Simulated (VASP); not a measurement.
Runs of VASP 6.6.1 on CoO. The structure is that of space group R-3m (No. 166), or close to it. The cells are those of the table. 

| level | potentials or basis | cell | cutoff (eV) | gap on the mesh (eV) | pressure (GPa) | moment (μB) |
| --- | --- | --- | --- | --- | --- | --- |
| PBEsol | VASP PAW PBE potentials, release 64 (Co_sv, O) | a = 2.833 Å, angles 65.2°, 2 atoms | 700 | none | -1.1 | 2.70 |
| RPBE+D4 | VASP PAW PBE potentials, release 64 (Co_sv, O_h) | a = 2.903 Å, angles 64.3°, 2 atoms | 1340 | none | (a) | 2.90 |
| PBEsol+D4 | VASP PAW PBE potentials, release 64 (Co_sv, O) | a = 2.837 Å, angles 65.0°, 2 atoms | 700 | none | -1.1 | 2.70 |
| PBE+D4 | VASP PAW PBE potentials, release 64 (Co_sv, O) | a = 2.889 Å, angles 64.3°, 2 atoms | 700 | none | -1.0 | 2.83 |
| PBE+D3(BJ) | VASP PAW PBE potentials, release 64 (Co_sv, O) | a = 2.941 Å, angles 63.2°, 2 atoms | 700 | none | -1.1 | (b) |

Alike in all rows: task single point; spin collinear, ferromagnetic start; k mesh 11 × 11 × 11; smearing fermi-dirac 0.05 eV.

Problem. Fill in the values left out.

Solution. (a) -0.6; (b) 2.91.

Caveats: a cell with one magnetic atom can't hold antiferromagnetic order, which such compounds often take; semilocal functionals often make such compounds metallic where correlation or magnetic order opens a gap, which also shifts bond lengths; the PAW data sets were made with another functional, which shifts forces and pressure a little (at least some runs).

A gap of «none» marks levels without a gap at the run's occupations.

Wall times with 2 atoms in the input: PBEsol single point, 52 s; PBEsol+D4 single point, 1.9 min; PBE+D3(BJ) single point, 2.1 min; RPBE+D4 single point, 5.9 min; PBE+D4 single point, 6.1 min. They ran on one MPI rank of various Intel Xeon processors. Launch command: `mpirun -np 1 vasp_std > vasp.out`. This isn't a like-for-like benchmark. The hosts were shared with other jobs.
